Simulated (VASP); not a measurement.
# Ir (R-3m) in VASP: single point with PBEsol

Aim: the single point of Ir with PBEsol.

Everything below comes from runs of VASP 6.6.1. Logs are shortened: lines on timing, memory, paths and dates and some standing lists are left out, and cuts for length are marked.

## (1) The cell of the first run

Symmetry: R-3m, No. 166, trigonal system. The conventional cell has a = 2.715 Å, b = 2.715 Å, c = 13.300 Å, α = 90.00°, β = 90.00°, γ = 120.00°. Ir (site symmetry 3m) has 12 Ir at 2.64 to 2.79 Å within 3.5 Å.

## (2) Single point, PBEsol (atoms displaced along a vibrational mode)

INCAR reads:

```
  PREC = Accurate
  ENCUT = 520
  EDIFF = 1E-7
  ISMEAR = 0
  SIGMA = 0.15
  LREAL = F
  LASPH = T
  NELM = 60
  ALGO = Fast
  ISIF = 2
  LWAVE = F
  LCHARG = T
  GGA = PS
  LVHAR = T
  NBANDS = 16
  ISYM = 0
  KPAR = 4
```

KPOINTS reads:

```
Automatic mesh
0
Gamma
  24 24 20
```

POSCAR reads:

```
Ir
1.0
    0.0000000000     -1.9197000000     -1.9197000000
   -1.9197000000      0.0000000000     -1.9197000000
    1.9197000000      1.9197000000     -3.8394000000
Ir
2
Direct
    0.5033804214      0.5033804214      0.4898496793
   -0.0033804214     -0.0033804214      0.0101503207
```

Potentials or basis: VASP PAW PBE potentials, release 64 (Ir).

Run with:

```console
cat potpaw_PBE.64/Ir/POTCAR > POTCAR
mpirun -np 4 vasp_std > vasp.out
```

OUTCAR:

```text
PREC = Accurate
   ENCUT = 520
   EDIFF = 1E-7
   ISMEAR = 0
   LREAL = F
   LASPH = T
   NELM = 60
   ISIF = 2
   GGA = PS
   ISYM = 0

 ion  position               nearest neighbor table
   1  0.503  0.503  0.490-   2 2.64   2 2.64   2 2.64   2 2.79   2 2.79   2 2.79
   2  0.997  0.997  0.010-   1 2.64   1 2.64   1 2.64   1 2.79   1 2.79   1 2.79

IMPORTANT INFORMATION: All symmetrisations will be switched off!
NOSYMM: (Re-)initialisation of all symmetry stuff for point group C_1.

----------------------------------------------------------------------------------------

                                     Primitive cell

  volume of cell :      28.2983

  direct lattice vectors                    reciprocal lattice vectors
     0.000000000 -1.919700000 -1.919700000     0.130228682 -0.390686045 -0.130228682
    -1.919700000  0.000000000 -1.919700000    -0.390686045  0.130228682 -0.130228682
     1.919700000  1.919700000 -3.839400000     0.130228682  0.130228682 -0.130228682

  length of vectors
     2.714865776  2.714865776  4.702285459     0.431919674  0.431919674  0.225562693

  position of ions in fractional coordinates (direct lattice)
     0.503380421  0.503380421  0.489849679
     0.996619579  0.996619579  0.010150321

  ion indices of the primitive-cell ions
   primitive index   ion index
                 1           1
                 2           2

----------------------------------------------------------------------------------------

 KPOINTS: Automatic mesh

Automatic generation of k-mesh.
 Grid dimensions read from file:
 generate k-points for:   24   24   20

 Generating k-lattice:

  Cartesian coordinates                     Fractional coordinates (reciprocal lattice)
     0.005426195 -0.016278585 -0.005426195     0.041666667  0.000000000 -0.000000000
    -0.016278585  0.005426195 -0.005426195     0.000000000  0.041666667 -0.000000000
     0.006511434  0.006511434 -0.006511434     0.000000000  0.000000000  0.050000000

  Length of vectors
     0.017996653  0.017996653  0.011278135

  Shift w.r.t. Gamma in fractional coordinates (k-lattice)
     0.000000000  0.000000000  0.000000000

 -----------------------------------------------------------------------------
|                                                                             |
|           W    W    AA    RRRRR   N    N  II  N    N   GGGG   !!!           |
|           W    W   A  A   R    R  NN   N  II  NN   N  G    G  !!!           |
|           W    W  A    A  R    R  N N  N  II  N N  N  G       !!!           |
|           W WW W  AAAAAA  RRRRR   N  N N  II  N  N N  G  GGG   !            |
|           WW  WW  A    A  R   R   N   NN  II  N   NN  G    G                |
|           W    W  A    A  R    R  N    N  II  N    N   GGGG   !!!           |
|                                                                             |
|     Your reciprocal lattice and k-lattice belong to different lattice       |
|     classes:                                                                |
|                                                                             |
|        The reciprocal lattice is rhombohedral (trigonal),                   |
|        whereas your k-lattice is base-centered monoclinic.                  |
|                                                                             |
|     Results are often still useful ...                                      |
|                                                                             |
 -----------------------------------------------------------------------------

 WARNING: IBZKPT: internal override: KBLOWUP is changed to .FALSE.
      ... skipping the blow-up phase ...

 Subroutine IBZKPT returns following result:
 ===========================================

 Found   5764 irreducible k-points:

 Following reciprocal coordinates:
            Coordinates               Weight
  0.000000  0.000000  0.000000      1.000000
  0.041667  0.000000  0.000000      2.000000
  0.083333  0.000000  0.000000      2.000000
  0.125000  0.000000 -0.000000      2.000000
  0.166667  0.000000  0.000000      2.000000
  0.208333  0.000000  0.000000      2.000000
[... 16 lines left out ...]
  0.375000  0.041667 -0.000000      2.000000
  0.416667  0.041667 -0.000000      2.000000
 [... further k-points ...]
   k-points           NKPTS =   5764   k-points in BZ     NKDIM =   5764   number of bands    NBANDS=     16
   number of dos      NEDOS =    301   number of ions     NIONS =      2
   total plane-waves  NPLWV =  14400
   dimension x,y,z NGX =    20 NGY =   20 NGZ =   36
   dimension x,y,z NGXF=    40 NGYF=   40 NGZF=   72
   ions per type =               2
   NGX,Y,Z   is equivalent  to a cutoff of  12.25, 12.25, 12.73 a.u.
   NGXF,Y,Z  is equivalent  to a cutoff of  24.49, 24.49, 25.46 a.u.
 SYSTEM =  unknown system
   PREC   = accura    normal or accurate (medium, high low for compatibility)
   ISTART =      0    job   : 0-new  1-cont  2-samecut
   ICHARG =      2    charge: 1-file 2-atom 10-const
   ISPIN  =      1    spin polarized calculation?
   LNONCOLLINEAR =      F non collinear calculations
   LSORBIT =      F    spin-orbit coupling
   LASPH  =      T    aspherical Exc in radial PAW
   ENCUT  =  520.0 eV  38.22 Ry    6.18 a.u.   5.05  5.05  8.74*2*pi/ulx,y,z
   NELM   =     60;   NELMIN=  2; NELMDL= -5     # of ELM steps
   EDIFF  = 0.1E-06   stopping-criterion for ELM
   LREAL  =      F    real-space projection
   EDIFFG = 0.1E-05   stopping-criterion for IOM
   NSW    =      0    number of steps for IOM
   IBRION =     -1    ionic relax: 0-MD 1-quasi-New 2-CG
   NFREE  =      0    steps in history (QN), initial steepest desc. (CG)
   ISIF   =      2    stress and relaxation
   ISYM   =      0    0-nonsym 1-usesym 2-fastsym
   POTIM  = 0.5000    time-step for ionic-motion
   TEBEG  =    0.0;   TEEND  =   0.0 temperature during run
   PSTRESS=    0.0 pullay stress
   NELECT =      18.0000    total number of electrons
   NUPDOWN=      -1.0000    fix difference up-down
   EMIN   =  10.00;   EMAX   =-10.00  energy-range for DOS
   EFERMI =   0.00;   METHOD = LEGACY
   ISMEAR =     0;   SIGMA  =   0.15  broadening in eV -4-tet -1-fermi 0-gaus
   EFERMI_NEDOS =   21; number of points for ismear=-14 and -15
   IALGO  =     68    algorithm
   IMIX   =      4    mixing-type and parameters
     AMIX     =   0.40;   BMIX     =  1.00
     AMIX_MAG =   1.60;   BMIX_MAG =  1.00
  volume/ion in A,a.u.               =      14.15        95.48
  Fermi-wavevector in a.u.,A,eV,Ry     =   1.407923  2.660589 26.970118  1.982248
  Thomas-Fermi vector in A             =   2.530133
   LORBIT       =      0    0 simple, 1 ext, 2 COOP (PROOUT), +10 PAW based schemes
   GGA     = PS    functional components
   LHFCALC =     F    Hartree Fock is set to
   AEXX    =    0.0000 exact exchange contribution
   IVDW    =     0    specifies the selected vdW correction
   LEPSILON=     F    determine dielectric tensor
   LRPA    =     F    only Hartree local field effects (RPA)
 non-spin polarized calculation
 RMM-DIIS sequential band-by-band and
 Gauss-broadening in eV      SIGMA  =   0.15
  energy-cutoff  :      520.00
  volume of cell :       28.30
 maximum number of plane-waves:       780
   NGX = 11   NGY = 11   NGZ = 17

 number of electron      18.0000001 magnetization

 Free energy of the ion-electron system (eV)
  ---------------------------------------------------
  ext. energy  EPLUGINS =         0.00000000
  ---------------------------------------------------
  free energy    TOTEN  =       -19.59117807 eV

  energy without entropy =      -19.57056383  energy(sigma->0) =      -19.58087095

 E-fermi :  10.2536     XC(G=0): -14.0956

 val. band max:       10.2534456136   @ k =   0.1667  -0.1250   0.3000
 cond. band min:      10.2542131537   @ k =   0.3750   0.3750   0.1500
 fundamental gap:      0.0007675401
 Fermi energy:        10.2535924816

 k-point     1 :       0.0000    0.0000    0.0000
  band No.  band energies     occupation
      1      -0.9499      2.00000
      2       2.0754      2.00000
      3       6.2131      2.00000
      4       6.2131      2.00000
      5       6.3006      2.00000
      6       6.3007      2.00000
[... 8 lines left out ...]
     15      24.6772      0.00000
     16      30.0516      0.00000

 k-point     2 :       0.0417    0.0000    0.0000
  band No.  band energies     occupation
      1      -0.8786      2.00000
      2       2.1407      2.00000
      3       6.1445      2.00000
      4       6.2545      2.00000
      5       6.2669      2.00000
      6       6.3382      2.00000
[... 8 lines left out ...]
     15      24.7936      0.00000
     16      29.7781      0.00000

 k-point     3 :       0.0833    0.0000    0.0000
  band No.  band energies     occupation
      1      -0.6675      2.00000
      2       2.3322      2.00000
      3       5.9675      2.00000
      4       6.1178      2.00000
      5       6.4201      2.00000
      6       6.4533      2.00000
[... 8 lines left out ...]
     15      25.1326      0.00000
     16      29.0044      0.00000

 k-point     4 :       0.1250    0.0000   -0.0000
  band No.  band energies     occupation
      1      -0.3255      2.00000
      2       2.6348      2.00000
      3       5.7156      2.00000
      4       5.9099      2.00000
      5       6.6026      2.00000
      6       6.6709      2.00000
[... 8 lines left out ...]
     15      25.6628      0.00000
     16      28.1324      0.00000

 k-point     5 :       0.1667    0.0000    0.0000
  band No.  band energies     occupation
      1       0.1314      2.00000
      2       3.0174      2.00000
      3       5.4323      2.00000
      4       5.6589      2.00000
      5       6.8061      2.00000
      6       6.8701      2.00000
[... 8 lines left out ...]
     15      26.3375      0.00000
     16      27.3380      0.00000

 k-point     6 :       0.2083    0.0000    0.0000
  band No.  band energies     occupation
      1       0.6785      2.00000
      2       3.4178      2.00000
      3       5.1723      2.00000
      4       5.3992      2.00000
      5       6.7459      2.00000
      6       7.0183      2.00000
[... 8 lines left out ...]
     15      26.6064      0.00000
     16      27.1075      0.00000

 k-point     7 :       0.2500    0.0000   -0.0000
  band No.  band energies     occupation
      1       1.2792      2.00000
      2       3.7178      2.00000
      3       4.9859      2.00000
      4       5.1855      2.00000
      5       6.3735      2.00000
      6       6.9539      2.00000
[... 8 lines left out ...]
     15      25.8646      0.00000
     16      27.7836      0.00000

 k-point     8 :       0.2917    0.0000    0.0000
  band No.  band energies     occupation
      1       1.8814      2.00000
      2       3.7990      2.00000
      3       4.8292      2.00000
      4       5.0938      2.00000
      5       6.2255      2.00000
      6       6.7161      2.00000
[... 8 lines left out ...]
     15      25.0248      0.00000
     16      28.0780      0.00000

 k-point     9 :       0.3333    0.0000    0.0000
  band No.  band energies     occupation
      1       2.4151      2.00000
      2       3.7177      2.00000
      3       4.6817      2.00000
      4       5.0258      2.00000
      5       6.3390      2.00000
      6       6.4637      2.00000
[... 8 lines left out ...]
     15      23.9748      0.00000
     16      27.8059      0.00000
[... 172 lines left out ...]
 k-point    19 :       0.2083    0.0417    0.0000
  band No.  band energies     occupation
      1       0.4734      2.00000
      2       3.2813      2.00000
      3       5.2684      2.00000
      4       5.4699      2.00000
      5       6.8405      2.00000
      6       6.9636      2.00000
[... 8 lines left out ...]
     15      26.7946      0.00000
     16      27.0287      0.00000

 k-point    20 :       0.2500    0.0417    0.0000
  band No.  band energies     occupation
      1       1.0569      2.00000
      2       3.6751      2.00000
      3       5.0466      2.00000
      4       5.2067      2.00000
      5       6.4147      2.00000
      6       6.9859      2.00000
[... 8 lines left out ...]
     15      26.3641      0.00000
     16      27.5105      0.00000

 k-point    21 :       0.2917    0.0417    0.0000
  band No.  band energies     occupation
      1       1.6712      2.00000
      2       3.8992      2.00000
      3       4.8831      2.00000
      4       5.0556      2.00000
      5       6.1143      2.00000
      6       6.8070      2.00000
[... 8 lines left out ...]
     15      25.6292      0.00000
     16      27.9651      0.00000

 k-point    22 :       0.3333    0.0417    0.0000
  band No.  band energies     occupation
      1       2.2546      2.00000
      2       3.8862      2.00000
      3       4.7013      2.00000
      4       5.0368      2.00000
      5       6.0836      2.00000
      6       6.5411      2.00000
[... 8 lines left out ...]
     15      24.7147      0.00000
     16      27.8825      0.00000

 k-point    23 :       0.3750    0.0417   -0.0000
  band No.  band energies     occupation
      1       2.7287      2.00000
      2       3.7662      2.00000
      3       4.5670      2.00000
      4       4.9616      2.00000
      5       6.2692      2.00000
      6       6.3334      2.00000
[... 8 lines left out ...]
     15      23.5345      0.00000
     16      27.5281      0.00000

 k-point    24 :       0.4167    0.0417   -0.0000
  band No.  band energies     occupation
      1       3.0318      2.00000
      2       3.6311      2.00000
      3       4.4813      2.00000
      4       4.9050      2.00000
      5       6.2056      2.00000
      6       6.4980      2.00000
[... 8 lines left out ...]
     15      22.8254      0.00000
     16      27.0270      0.00000

 [... further k-points ...]
[... 5 lines left out ...]
  --------------------------------------------------------------------------------------
  -------------------------------------------------------------------------------------
  Total        0.0071521      0.0071523      0.0057154      0.0992433     -0.0985817     -0.0985811
  in kB        0.4049319      0.4049426      0.3235894      5.6189060     -5.5814474     -5.5814139
  external PRESSURE =       0.3778213 kB  Pullay stress =       0.0000000 kB

 VOLUME and BASIS-vectors are now :
 -----------------------------------------------------------------------------
  energy-cutoff  :      520.00
  volume of cell :       28.30
      direct lattice vectors                 reciprocal lattice vectors
     0.000000000 -1.919700000 -1.919700000     0.130228682 -0.390686045 -0.130228682
    -1.919700000  0.000000000 -1.919700000    -0.390686045  0.130228682 -0.130228682
     1.919700000  1.919700000 -3.839400000     0.130228682  0.130228682 -0.130228682

 POSITION                                       TOTAL-FORCE (eV/Angst)
 -----------------------------------------------------------------------------------
     -0.02597     -0.02597     -3.81341         0.738885      0.738885     -0.739227
     -1.89373     -1.89373     -3.86539        -0.738885     -0.738885      0.739227
 -----------------------------------------------------------------------------------
    total drift:                                0.000002      0.000003     -0.000003

  FREE ENERGIE OF THE ION-ELECTRON SYSTEM (eV)
  ---------------------------------------------------
  free  energy   TOTEN  =       -19.5911780701 eV

  energy  without entropy=      -19.5705638273  energy(sigma->0) =      -19.58087095
```

Run time: 21 min. Hardware: 4 MPI ranks of Oxide Virtual Turin-like, shared host; peak memory 2 GiB.

What came out:

| Property | Result |
| --- | --- |
| Free energy | -19.5912 eV |
| Pressure | 0.0 GPa |
| Largest force | 1.280 eV/Å |
| Band gap on the k mesh | zero (bands 9 and 10 overlap by 2.79 eV) |

Forces on the atoms (eV/Å):
```
Ir   0.739  0.739 -0.739
Ir  -0.739 -0.739  0.739
```

Levels at points of the mesh, in eV from the Fermi level:
```csv
k point,band 5,band 6,band 7,band 8,band 9,band 10,band 11,band 12,band 13,band 14
"(0.00, 0.00, 0.00)",-3.95,-3.95,-3.90,-1.19,-1.19,-0.78,0.91,0.91,7.09,13.82
"(0.50, 0.00, 0.00)",-3.71,-3.66,-2.42,-1.57,1.00,1.11,3.77,3.95,7.71,8.60
"(0.00, 0.50, 0.00)",-3.71,-3.66,-2.42,-1.57,1.00,1.11,3.77,3.95,7.71,8.60
"(0.50, 0.50, 0.00)",-3.99,-0.83,0.82,0.87,0.88,1.46,1.48,1.71,7.19,10.38
"(0.00, 0.00, 0.50)",-3.56,-3.56,-3.46,-3.46,-1.23,-1.23,-0.76,-0.76,12.97,14.41
"(0.50, 0.00, 0.50)",-3.99,-0.83,0.82,0.87,0.88,1.46,1.48,1.71,7.19,10.38
"(0.00, 0.50, 0.50)",-3.99,-0.83,0.82,0.87,0.88,1.46,1.48,1.71,7.19,10.38
"(0.50, 0.50, 0.50)",-3.71,-3.66,-2.42,-1.57,1.00,1.11,3.77,3.95,7.71,8.60
```

Caveat: the cell differs from its parent crystal (atoms displaced along a vibrational mode); the PAW data sets were made with another functional, which shifts forces and pressure a little; spin-orbit coupling is left out, which moves the levels of the heavy elements.
